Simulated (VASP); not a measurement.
# Mg (P6_3/mmc) in VASP: a series of runs

Mg is run at these levels: PBEsol; tasks: single point, relaxation of cell and atoms.

All numbers are computed with VASP 6.6.1; they aren't measurements. Logs are shortened: lines on timing, memory, paths and dates and some standing lists are left out, and cuts for length are marked.

### Step 1. The cell of the first run

It takes space group P6_3/mmc (No. 194, hexagonal). The conventional cell has a = 2.636 Å, b = 2.636 Å, c = 4.304 Å, α = 90.00°, β = 90.00°, γ = 120.00°. Mg (site symmetry -6m2) has 12 Mg at 2.64 Å within 3.5 Å.

### Step 2. Single point, PBEsol

Input file INCAR:

```
SYSTEM = Mg
PREC     = Accurate       ! precision mode
ENCUT    = 600            ! plane-wave cutoff, eV
EDIFF    = 1E-6           ! SCF threshold, eV
ISMEAR   = 0              ! smearing method
SIGMA    = 0.1            ! smearing width, eV
LREAL    = .FALSE.        ! projectors in reciprocal space
LASPH    = .TRUE.         ! aspherical terms in the spheres
NELM     = 120            ! most SCF steps
ALGO     = Normal         ! electronic algorithm
ISIF     = 2              ! what is computed and relaxed
LWAVE    = .FALSE.        ! write WAVECAR
LCHARG   = .FALSE.        ! write CHGCAR
GGA      = PS             ! functional
NBANDS   = 9              ! bands
GGA_COMPAT= .FALSE.
```

Input file KPOINTS:

```
Automatic mesh
0
G
  6 6 4
  0 0 0
```

Input file POSCAR:

```
Mg
1.0
    2.6355371022      0.0000000000      0.0000000000
   -1.3177685511      2.2824420831      0.0000000000
    0.0000000000      0.0000000000      4.3042483673
Mg
2
Direct
    0.3333333333      0.6666666667      0.2500000000
    0.6666666667      0.3333333333      0.7500000000
```

Potentials or basis: VASP PAW PBE potentials, release 64 (Mg).

Run with:

```sh
> cat potpaw_PBE.64/Mg/POTCAR > POTCAR
> mpirun -np 1 vasp_std > vasp.out
```

OUTCAR:

```text
SYSTEM = Mg
   PREC = Accurate
   ENCUT = 600
   EDIFF = 1E-6
   ISMEAR = 0
   LREAL = .FALSE.
   LASPH = .TRUE.
   NELM = 120
   ISIF = 2
   GGA = PS

 ion  position               nearest neighbor table
   1  0.333  0.667  0.250-   2 2.64   2 2.64   2 2.64   2 2.64   2 2.64   2 2.64
   2  0.667  0.333  0.750-   1 2.64   1 2.64   1 2.64   1 2.64   1 2.64   1 2.64

  LATTYP: Found a hexagonal cell.
 ALAT       =     2.6355371022
 C/A-ratio  =     1.6331579486

  Lattice vectors:

 A1 = (   2.6355371022,   0.0000000000,   0.0000000000)
 A2 = (  -1.3177685511,   2.2824420831,   0.0000000000)
 A3 = (   0.0000000000,   0.0000000000,   4.3042483673)

Analysis of symmetry for initial positions (statically):
=====================================================================
 Subroutine PRICEL returns:
 Original cell was already a primitive cell.

 Routine SETGRP: Setting up the symmetry group for a
 hexagonal supercell.

 Subroutine GETGRP returns: Found 24 space group operations
 (whereof 12 operations were pure point group operations)
 out of a pool of 24 trial point group operations.

The static configuration has the point symmetry D_3d.
 The point group associated with its full space group is D_6h.

Analysis of symmetry for dynamics (positions and initial velocities):
=====================================================================
 Subroutine PRICEL returns:
 Original cell was already a primitive cell.

 Routine SETGRP: Setting up the symmetry group for a
 hexagonal supercell.

 Subroutine GETGRP returns: Found 24 space group operations
 (whereof 12 operations were pure point group operations)
 out of a pool of 24 trial point group operations.

The dynamic configuration has the point symmetry D_3d.
 The point group associated with its full space group is D_6h.

 Subroutine INISYM returns: Found 24 space group operations
 (whereof 12 operations are pure point group operations),
 and found     1 'primitive' translations

----------------------------------------------------------------------------------------

                                     Primitive cell

  volume of cell :      25.8920

  direct lattice vectors                    reciprocal lattice vectors
     2.635537102  0.000000000  0.000000000     0.379429301  0.219063609  0.000000000
    -1.317768551  2.282442083  0.000000000     0.000000000  0.438127218  0.000000000
     0.000000000  0.000000000  4.304248367     0.000000000  0.000000000  0.232328601

  length of vectors
     2.635537102  2.635537102  4.304248367     0.438127218  0.438127218  0.232328601

  position of ions in fractional coordinates (direct lattice)
     0.333333333  0.666666667  0.250000000
     0.666666667  0.333333333  0.750000000

  ion indices of the primitive-cell ions
   primitive index   ion index
                 1           1
                 2           2

----------------------------------------------------------------------------------------

 KPOINTS: Automatic mesh

Automatic generation of k-mesh.
 Grid dimensions read from file:
 generate k-points for:    6    6    4

 Generating k-lattice:

  Cartesian coordinates                     Fractional coordinates (reciprocal lattice)
     0.063238217  0.036510601  0.000000000     0.166666667  0.000000000  0.000000000
     0.000000000  0.073021203  0.000000000     0.000000000  0.166666667  0.000000000
     0.000000000  0.000000000  0.058082150     0.000000000  0.000000000  0.250000000

  Length of vectors
     0.073021203  0.073021203  0.058082150

  Shift w.r.t. Gamma in fractional coordinates (k-lattice)
     0.000000000  0.000000000  0.000000000

 Subroutine IBZKPT returns following result:
 ===========================================

 Found     21 irreducible k-points:

 Following reciprocal coordinates:
            Coordinates               Weight
  0.000000  0.000000  0.000000      1.000000
  0.166667  0.000000  0.000000      6.000000
  0.333333  0.000000  0.000000      6.000000
  0.500000  0.000000  0.000000      3.000000
  0.166667  0.166667  0.000000      6.000000
  0.333333  0.166667  0.000000     12.000000
[... 13 lines left out ...]
  0.333333  0.166667  0.500000     12.000000
  0.333333  0.333333  0.500000      2.000000
   k-points           NKPTS =     21   k-points in BZ     NKDIM =     21   number of bands    NBANDS=      9
   number of dos      NEDOS =    301   number of ions     NIONS =      2
   total plane-waves  NPLWV =  20736
   dimension x,y,z NGX =    24 NGY =   24 NGZ =   36
   dimension x,y,z NGXF=    48 NGYF=   48 NGZF=   72
   ions per type =               2
   NGX,Y,Z   is equivalent  to a cutoff of  15.14, 15.14, 13.90 a.u.
   NGXF,Y,Z  is equivalent  to a cutoff of  30.28, 30.28, 27.81 a.u.
 SYSTEM =  Mg
   PREC   = accura    normal or accurate (medium, high low for compatibility)
   ISTART =      0    job   : 0-new  1-cont  2-samecut
   ICHARG =      2    charge: 1-file 2-atom 10-const
   ISPIN  =      1    spin polarized calculation?
   LNONCOLLINEAR =      F non collinear calculations
   LSORBIT =      F    spin-orbit coupling
   LASPH  =      T    aspherical Exc in radial PAW
   ENCUT  =  600.0 eV  44.10 Ry    6.64 a.u.   5.26  5.26  8.60*2*pi/ulx,y,z
   NELM   =    120;   NELMIN=  2; NELMDL= -5     # of ELM steps
   EDIFF  = 0.1E-05   stopping-criterion for ELM
   LREAL  =      F    real-space projection
   EDIFFG = 0.1E-04   stopping-criterion for IOM
   NSW    =      0    number of steps for IOM
   IBRION =     -1    ionic relax: 0-MD 1-quasi-New 2-CG
   NFREE  =      0    steps in history (QN), initial steepest desc. (CG)
   ISIF   =      2    stress and relaxation
   ISYM   =      2    0-nonsym 1-usesym 2-fastsym
   POTIM  = 0.5000    time-step for ionic-motion
   TEBEG  =    0.0;   TEEND  =   0.0 temperature during run
   PSTRESS=    0.0 pullay stress
   NELECT =       4.0000    total number of electrons
   NUPDOWN=      -1.0000    fix difference up-down
   EMIN   =  10.00;   EMAX   =-10.00  energy-range for DOS
   EFERMI =   0.00;   METHOD = LEGACY
   ISMEAR =     0;   SIGMA  =   0.10  broadening in eV -4-tet -1-fermi 0-gaus
   EFERMI_NEDOS =   21; number of points for ismear=-14 and -15
   IALGO  =     38    algorithm
   IMIX   =      4    mixing-type and parameters
     AMIX     =   0.40;   BMIX     =  1.00
     AMIX_MAG =   1.60;   BMIX_MAG =  1.00
  volume/ion in A,a.u.               =      12.95        87.36
  Fermi-wavevector in a.u.,A,eV,Ry     =   0.878428  1.659988 10.498738  0.771635
  Thomas-Fermi vector in A             =   1.998513
   LORBIT       =      0    0 simple, 1 ext, 2 COOP (PROOUT), +10 PAW based schemes
   GGA     = PS    functional components
   LHFCALC =     F    Hartree Fock is set to
   AEXX    =    0.0000 exact exchange contribution
   IVDW    =     0    specifies the selected vdW correction
   LEPSILON=     F    determine dielectric tensor
   LRPA    =     F    only Hartree local field effects (RPA)
 non-spin polarized calculation
 Gauss-broadening in eV      SIGMA  =   0.10
  energy-cutoff  :      600.00
  volume of cell :       25.89
 maximum number of plane-waves:       874
 NGX is ok and might be reduce to    24

 number of electron       4.0000000 magnetization

 Free energy of the ion-electron system (eV)
  ---------------------------------------------------
  ext. energy  EPLUGINS =         0.00000000
  ---------------------------------------------------
  free energy    TOTEN  =        -1.03061579 eV

  energy without entropy =       -1.02224634  energy(sigma->0) =       -1.02643107

 E-fermi :   6.1815     XC(G=0): -10.5527

 val. band max:        6.1474349817   @ k =   0.3333   0.3333   0.2500
 cond. band min:       6.1822514836   @ k =   0.3333   0.1667   0.0000
 fundamental gap:      0.0348165019
 Fermi energy:         6.1814982548

 k-point     1 :       0.0000    0.0000    0.0000
  band No.  band energies     occupation
      1      -3.3560      2.00000
      2       3.7219      2.00000
      3       5.1013      2.00000
      4      21.0843      0.00000
      5      21.0843      0.00000
      6      21.9134      0.00000
      7      22.5654      0.00000
      8      22.5654      0.00000
      9      25.9790      0.00000

 k-point     2 :       0.1667    0.0000    0.0000
  band No.  band energies     occupation
      1      -2.5501      2.00000
      2       4.3802      2.00000
      3       5.8255      2.00000
      4      15.0307      0.00000
      5      18.9099      0.00000
      6      19.1660      0.00000
      7      20.9721      0.00000
      8      23.6270      0.00000
      9      24.1470      0.00000

 k-point     3 :       0.3333    0.0000    0.0000
  band No.  band energies     occupation
      1      -0.2046      2.00000
      2       6.3780      0.00546
      3       7.1819      0.00000
      4       9.7157      0.00000
      5      14.6979      0.00000
      6      14.9605      0.00000
      7      17.6385      0.00000
      8      21.8664      0.00000
      9      22.1568      0.00000

 k-point     4 :       0.5000    0.0000    0.0000
  band No.  band energies     occupation
      1       3.2092      2.00000
      2       3.7789      2.00000
      3       9.4611      0.00000
      4      10.1488      0.00000
      5      11.2806      0.00000
      6      11.7009      0.00000
      7      17.1260      0.00000
      8      20.9632      0.00000
      9      21.0917      0.00000

 k-point     5 :       0.1667    0.1667    0.0000
  band No.  band energies     occupation
      1      -0.9748      2.00000
      2       5.7094      2.00000
      3       7.0675      0.00000
      4      11.5580      0.00000
      5      13.5577      0.00000
      6      17.9922      0.00000
      7      18.4243      0.00000
      8      20.1171      0.00000
      9      22.1326      0.00000

 k-point     6 :       0.3333    0.1667    0.0000
  band No.  band energies     occupation
      1       2.0297      2.00000
      2       6.1823      0.99150
      3       8.4063      0.00000
      4       9.2746      0.00000
      5      12.0256      0.00000
      6      12.6061      0.00000
      7      16.7857      0.00000
      8      16.9264      0.00000
      9      20.9688      0.00000
[... 133 lines left out ...]
 k-point    18 :       0.5000    0.0000    0.5000
  band No.  band energies     occupation
      1       4.7020      2.00000
      2       4.7020      2.00000
      3       6.0793      1.85154
      4       6.0793      1.85154
      5      16.4040      0.00000
      6      16.4040      0.00000
      7      18.4190      0.00000
      8      18.4190      0.00000
      9      20.4474      0.00000

 k-point    19 :       0.1667    0.1667    0.5000
  band No.  band energies     occupation
      1       0.9520      2.00000
      2       0.9520      2.00000
      3      12.7179      0.00000
      4      12.7179      0.00000
      5      13.8199      0.00000
      6      13.8199      0.00000
      7      17.8860      0.00000
      8      17.8860      0.00000
      9      26.2169      0.00000

 k-point    20 :       0.3333    0.1667    0.5000
  band No.  band energies     occupation
      1       3.8245      2.00000
      2       3.8245      2.00000
      3       8.1757      0.00000
      4       8.1757      0.00000
      5      12.7921      0.00000
      6      12.7921      0.00000
      7      19.2119      0.00000
      8      19.2119      0.00000
      9      22.8113      0.00000

 k-point    21 :       0.3333    0.3333    0.5000
  band No.  band energies     occupation
      1       6.5997      0.00000
      2       6.5997      0.00000
      3       6.7554      0.00000
      4       6.7554      0.00000
      5       9.6882      0.00000
      6       9.6882      0.00000
      7      21.1407      0.00000
      8      21.1407      0.00000
      9      23.2258      0.00000

------------------------ aborting loop because EDIFF is reached ----------------------------------------

  FORCE on cell =-STRESS in cart. coord.  units (eV):
  Direction    XX          YY          ZZ          XY          YZ          ZX
  --------------------------------------------------------------------------------------
  -------------------------------------------------------------------------------------
  Total        9.9871534      9.9871534     10.0815136      0.0000000      0.0000000      0.0000000
  in kB      617.9965879    617.9965879    623.8355168      0.0000000      0.0000000      0.0000000
  external PRESSURE =     619.9428976 kB  Pullay stress =       0.0000000 kB

 VOLUME and BASIS-vectors are now :
 -----------------------------------------------------------------------------
  energy-cutoff  :      600.00
  volume of cell :       25.89
      direct lattice vectors                 reciprocal lattice vectors
     2.635537102  0.000000000  0.000000000     0.379429301  0.219063609  0.000000000
    -1.317768551  2.282442083  0.000000000     0.000000000  0.438127218  0.000000000
     0.000000000  0.000000000  4.304248367     0.000000000  0.000000000  0.232328601

 POSITION                                       TOTAL-FORCE (eV/Angst)
 -----------------------------------------------------------------------------------
     -0.00000      1.52163      1.07606         0.000000     -0.000000      0.000000
      1.31777      0.76081      3.22819        -0.000000      0.000000      0.000000
 -----------------------------------------------------------------------------------
    total drift:                                0.000000     -0.000000      0.000000

  FREE ENERGIE OF THE ION-ELECTRON SYSTEM (eV)
  ---------------------------------------------------
  free  energy   TOTEN  =        -1.0306157897 eV

  energy  without entropy=       -1.0222463440  energy(sigma->0) =       -1.02643107
```

Wall time 9.6 s (1 thread of Intel Xeon 8481C, shared host); peak memory 0.15 GiB.

What came out:

| Item | Value |
| --- | --- |
| Free energy | -1.0306 eV |
| Pressure | 62.0 GPa |
| Band gap on the k mesh | zero (bands 2 and 3 overlap by 1.50 eV) |

Caveat: the k points lie up to 0.46 Å⁻¹ apart, too coarse for converged energies and pressures of a metal; the PAW data sets were made with another functional, which shifts forces and pressure a little.

### Step 3. Relaxation of cell and atoms, PBEsol

Input file INCAR:

```
SYSTEM = Mg
  ALGO = Normal
  EDIFF = 1E-7
  EDIFFG = -0.05
  ENCUT = 600
  GGA = PS
  GGA_COMPAT = .False.
  IBRION = 2
  ISIF = 3
  ISMEAR = 0
  LASPH = .True.
  LCHARG = .False.
  LREAL = .False.
  LWAVE = .False.
  NELM = 120
  NELMIN = 4
  NSW = 80
  PREC = Accurate
  SIGMA = 0.1
```

Input file KPOINTS:

```
k-points
0
Gamma
  12 12 6
  0 0 0
```

POSCAR is that of step 2.

Potentials or basis: VASP PAW PBE potentials, release 64 (Mg).

Run with:

```sh
> cat potpaw_PBE.64/Mg/POTCAR > POTCAR
> mpirun -np 1 vasp_std > vasp.out
```

It took 41 s on 1 thread of Intel Xeon 8481C, shared host; peak memory 0.16 GiB.

The run converged. Its results:

```
Free energy                           : -3.4523 eV
Relaxed volume                        : 22.33 Å³/atom
Relaxed cell                          : a = 3.181 Å, b = 3.181 Å, c = 5.098 Å, α = 90.00°, β = 90.00°, γ = 120.00°
Space group after relaxing (to 0.1 Å) : P6_3/mmc (No. 194)
Energy gained by relaxing             : 1164.4 meV/atom
Ionic steps                           : 7
Pressure after relaxing               : 0.3 GPa
Band gap on the k mesh                : zero (bands 2 and 3 overlap by 2.09 eV)
```

The path:
```
step  energy change (eV)  largest force (eV/Å)  pressure (GPa)  volume (Å³)
   1              0.0000                0.0000           61.62        25.89
   2             -2.2856                0.0000           -2.90        49.39
   3             -2.3243                0.0000            1.12        43.73
   4             -2.3285                0.0000           -0.12        45.13
   5             -2.3283                0.0000            0.26        44.68
   6             -2.3286                0.0000            0.26        44.67
   7             -2.3288                0.0000            0.27        44.67
```

Final structure:
```
CELL_PARAMETERS angstrom
3.18076 0.00000 0.00000
-1.59038 2.75462 0.00000
0.00000 0.00000 5.09801
ATOMIC_POSITIONS crystal
Mg 0.33333 0.66667 0.25000
Mg 0.66667 0.33333 0.75000
```

Levels at points of the mesh, in eV from the Fermi level:
```tsv
k point	band 1	band 2	band 3	band 4	band 5	band 6
(0.00, 0.00, 0.00)	-6.97	-1.58	-1.04	11.03	11.03	11.17
(0.50, 0.00, 0.00)	-2.15	-2.12	2.80	3.13	3.52	3.90
(0.00, 0.00, 0.50)	-5.53	-5.53	5.39	5.39	11.79	11.79
(0.50, 0.00, 0.50)	-1.07	-1.07	-0.38	-0.38	8.20	8.20
```

Caveat: the volume moved by over 15 % at a fixed basis, so the end points are rough; the PAW data sets were made with another functional, which shifts forces and pressure a little.

The gap in the log of VASP goes by the Fermi energy; the results here count the filled bands.